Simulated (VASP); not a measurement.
# Al in VASP: notebook, part 2 of 2

VASP 6.6.1.

## (3) Relaxation of the atoms, LDA

Input file INCAR:

```
SYSTEM = Al
  PREC = Accurate
  ENCUT = 450
  EDIFF = 1E-7
  ISMEAR = -1
  SIGMA = 0.05
  LREAL = .False.
  LASPH = .True.
  NELM = 120
  ALGO = Normal
  ISIF = 2
  LWAVE = .False.
  LCHARG = .False.
  IBRION = 2
  NSW = 45
  EDIFFG = -0.08
  GGA_COMPAT = .False.
  NELMIN = 4
  NELMDL = -8
```

Input file KPOINTS:

```
regular mesh
0
Gamma
  3 3 1
  0 0 0
```

Input file POSCAR:

```
Al
1.0
    5.7275650000      0.0000000000      0.0000000000
    2.8637820000      4.9602170000      0.0000000000
    0.0000000000      0.0000000000     16.6765370000
Al
12
Selective dynamics
Direct
    0.1666667000      0.1666667000      0.0599645000  F F F
    0.6666667000      0.1666667000      0.0599645000  F F F
    0.1666667000      0.6666667000      0.0599645000  F F F
    0.6666667000      0.6666667000      0.0599645000  F F F
   -0.1666667000      0.3333333000      0.2001776000  T T T
    0.3333333000      0.3333333000      0.2001776000  T T T
   -0.1666667000      0.8333333000      0.2001776000  T T T
    0.3333333000      0.8333333000      0.2001776000  T T T
    0.0000000000      0.0000000000      0.3403906000  T T T
    0.5000000000      0.0000000000      0.3403906000  T T T
    0.0000000000      0.5000000000      0.3403906000  T T T
    0.5000000000      0.5000000000      0.3403906000  T T T
```

Potentials or basis: VASP PAW LDA potentials, release 64 (Al).

The run is started by

```bash
> cat potpaw_LDA.64/Al/POTCAR > POTCAR
> mpirun -np 1 vasp_std > vasp.out
```

OUTCAR:

```text
SYSTEM = Al
   PREC = Accurate
   ENCUT = 450
   EDIFF = 1E-7
   ISMEAR = -1
   LREAL = .False.
   LASPH = .True.
   NELM = 120
   ISIF = 2
   IBRION = 2
   NSW = 45
   EDIFFG = -0.08
   NELMIN = 4
   NELMDL = -8

 ion  position               nearest neighbor table
   1  0.167  0.167  0.060-   6 2.86   3 2.86   3 2.86   2 2.86   2 2.86   4 2.86   4 2.86   8 2.86
                             5 2.86
   2  0.667  0.167  0.060-   5 2.86   4 2.86   4 2.86   1 2.86   1 2.86   3 2.86   3 2.86   7 2.86
                             6 2.86
   3  0.167  0.667  0.060-   8 2.86   1 2.86   1 2.86   4 2.86   4 2.86   2 2.86   2 2.86   6 2.86
                             7 2.86
   4  0.667  0.667  0.060-   7 2.86   2 2.86   2 2.86   3 2.86   3 2.86   1 2.86   1 2.86   5 2.86
                             8 2.86
   5  0.833  0.333  0.200-   9 2.86  12 2.86  11 2.86   2 2.86   7 2.86   7 2.86   6 2.86   6 2.86
                             8 2.86   8 2.86   4 2.86   1 2.86
   6  0.333  0.333  0.200-  10 2.86  11 2.86  12 2.86   1 2.86   8 2.86   8 2.86   5 2.86   5 2.86
                             7 2.86   7 2.86   3 2.86   2 2.86
   7  0.833  0.833  0.200-  11 2.86  10 2.86   9 2.86   4 2.86   5 2.86   5 2.86   8 2.86   8 2.86
                             6 2.86   6 2.86   2 2.86   3 2.86
   8  0.333  0.833  0.200-  12 2.86   9 2.86  10 2.86   3 2.86   6 2.86   6 2.86   7 2.86   7 2.86
                             5 2.86   5 2.86   1 2.86   4 2.86
   9  0.000  0.000  0.340-   5 2.86   8 2.86   7 2.86  11 2.86  11 2.86  10 2.86  10 2.86  12 2.86
[... 14 lines left out ...]
 A1 = (  -2.8637820000,  -4.9602170000,   0.0000000000)
 A2 = (   5.7275650000,   0.0000000000,   0.0000000000)
 A3 = (   0.0000000000,   0.0000000000,  16.6765370000)

Analysis of symmetry for initial positions (statically):
=====================================================================
 Subroutine PRICEL returns following result:

  LATTYP: Found a hexagonal cell.
 ALAT       =     2.8637824651
 C/A-ratio  =     5.8232555032
[... 12 lines left out ...]
 Subroutine GETGRP returns: Found 12 space group operations
 (whereof  6 operations were pure point group operations)
 out of a pool of 24 trial point group operations.

[... 166 lines left out ...]
  volume of cell :      473.78
 maximum number of plane-waves:     10308
   NGX = 19   NGY = 19   NGZ = 57

 number of electron      36.0000000 magnetization

 Free energy of the ion-electron system (eV)
  ---------------------------------------------------
  ext. energy  EPLUGINS =         0.00000000
  ---------------------------------------------------
  free energy    TOTEN  =       -46.97322118 eV

  energy without entropy =      -46.87404942  energy(sigma->0) =      -46.92363530

 E-fermi :   0.6644     XC(G=0):  -5.4144

 val. band max:        0.5892713579   @ k =   0.3333   0.0000   0.0000
 cond. band min:       0.6933822111   @ k =   0.0000   0.0000   0.0000
 fundamental gap:      0.1041108531
 Fermi energy:         0.6643915140

 k-point     1 :       0.0000    0.0000    0.0000
  band No.  band energies     occupation
      1      -9.5734      2.00000
      2      -7.8157      2.00000
      3      -5.2518      2.00000
      4      -3.7386      2.00000
      5      -3.7386      2.00000
      6      -3.7386      2.00000
[... 73 lines left out ...]
     24       2.9703      0.00000
     25       3.7227      0.00000

------------------------ aborting loop because EDIFF is reached ----------------------------------------

  FORCE on cell =-STRESS in cart. coord.  units (eV):
  Direction    XX          YY          ZZ          XY          YZ          ZX
  --------------------------------------------------------------------------------------
  -------------------------------------------------------------------------------------
  Total       -8.9766146     -8.9766153     -0.9551514      0.0000009      0.0000000      0.0000000
  in kB      -30.3561427    -30.3561453     -3.2300275      0.0000031      0.0000000      0.0000000
  external PRESSURE =     -21.3141052 kB  Pullay stress =       0.0000000 kB

 VOLUME and BASIS-vectors are now :
 -----------------------------------------------------------------------------
  energy-cutoff  :      450.00
  volume of cell :      473.78
      direct lattice vectors                 reciprocal lattice vectors
     5.727565000  0.000000000  0.000000000     0.174594265 -0.100802024  0.000000000
     2.863782000  4.960217000  0.000000000     0.000000000  0.201604083  0.000000000
     0.000000000  0.000000000 16.676537000     0.000000000  0.000000000  0.059964488

 POSITION                                       TOTAL-FORCE (eV/Angst)
 -----------------------------------------------------------------------------------
      1.43189      0.82670      1.00000        -0.000000     -0.000000      0.050727
      4.29567      0.82670      1.00000        -0.000000     -0.000000      0.050727
      2.86378      3.30681      1.00000         0.000000      0.000000      0.050727
      5.72756      3.30681      1.00000         0.000000     -0.000000      0.050727
      5.72756      1.65341      3.33827        -0.000000      0.000000     -0.000002
      2.86378      1.65341      3.33827         0.000000     -0.000000     -0.000002
      7.15946      4.13351      3.33827        -0.000000      0.000000     -0.000002
      4.29567      4.13351      3.33827         0.000000     -0.000000     -0.000002
      0.00000      0.00000      5.67654         0.000000     -0.000000     -0.050724
      2.86378      0.00000      5.67654        -0.000000     -0.000000     -0.050724
      1.43189      2.48011      5.67654         0.000000     -0.000000     -0.050724
      4.29567      2.48011      5.67654        -0.000000     -0.000000     -0.050724
 -----------------------------------------------------------------------------------
    total drift:                                0.000001      0.000001     -0.000107

  FREE ENERGIE OF THE ION-ELECTRON SYSTEM (eV)
  ---------------------------------------------------
  free  energy   TOTEN  =       -46.9732211823 eV

  energy  without entropy=      -46.8740494193  energy(sigma->0) =      -46.92363530

 reached required accuracy - stopping structural energy minimisation
```

CONTCAR:

```text
Al
   1.00000000000000
     5.7275650000000002    0.0000000000000000    0.0000000000000000
     2.8637820000000000    4.9602170000000001    0.0000000000000000
     0.0000000000000000    0.0000000000000000   16.6765369999999997
  Al
    12
Selective dynamics
Direct
     0.1666667000000004    0.1666667000000004    0.0599644999999995   F   F   F
     0.6666667000000004    0.1666667000000004    0.0599644999999995   F   F   F
     0.1666667000000004    0.6666667000000004    0.0599644999999995   F   F   F
     0.6666667000000004    0.6666667000000004    0.0599644999999995   F   F   F
     0.8333332999999996    0.3333332999999996    0.2001776000000035   T   T   T
     0.3333332999999996    0.3333332999999996    0.2001776000000035   T   T   T
     0.8333332999999996    0.8333332999999996    0.2001776000000035   T   T   T
     0.3333332999999996    0.8333332999999996    0.2001776000000035   T   T   T
     0.0000000000000000    0.0000000000000000    0.3403905999999992   T   T   T
     0.5000000000000000    0.0000000000000000    0.3403905999999992   T   T   T
     0.0000000000000000    0.5000000000000000    0.3403905999999992   T   T   T
     0.5000000000000000    0.5000000000000000    0.3403905999999992   T   T   T

  0.00000000E+00  0.00000000E+00  0.00000000E+00
  0.00000000E+00  0.00000000E+00  0.00000000E+00
  0.00000000E+00  0.00000000E+00  0.00000000E+00
  0.00000000E+00  0.00000000E+00  0.00000000E+00
  0.00000000E+00  0.00000000E+00  0.00000000E+00
  0.00000000E+00  0.00000000E+00  0.00000000E+00
  0.00000000E+00  0.00000000E+00  0.00000000E+00
  0.00000000E+00  0.00000000E+00  0.00000000E+00
  0.00000000E+00  0.00000000E+00  0.00000000E+00
  0.00000000E+00  0.00000000E+00  0.00000000E+00
  0.00000000E+00  0.00000000E+00  0.00000000E+00
  0.00000000E+00  0.00000000E+00  0.00000000E+00
```

Wall time 64 s (1 thread of Intel Xeon 8481C, shared host); peak memory 0.32 GiB.

What came out:

```
Free energy            : -46.9732 eV
Band gap on the k mesh : zero (bands 18 and 19 overlap by 0.10 eV)
```

Final structure:
```
Al
1.0
     5.72757    0.00000    0.00000
     2.86378    4.96022    0.00000
     0.00000    0.00000   16.67654
Al
12
Direct
  0.16667 0.16667 0.05996
  0.66667 0.16667 0.05996
  0.16667 0.66667 0.05996
  0.66667 0.66667 0.05996
  0.83333 0.33333 0.20018
  0.33333 0.33333 0.20018
  0.83333 0.83333 0.20018
  0.33333 0.83333 0.20018
  0.00000 0.00000 0.34039
  0.50000 0.00000 0.34039
  0.00000 0.50000 0.34039
  0.50000 0.50000 0.34039
```

Caveat: the k points lie up to 0.42 Å⁻¹ apart; the relaxation stopped at its first step, so nothing moved; there is no dipole correction, which matters where the two faces differ.

The gap in the log of VASP goes by the Fermi energy; the results here count the filled bands.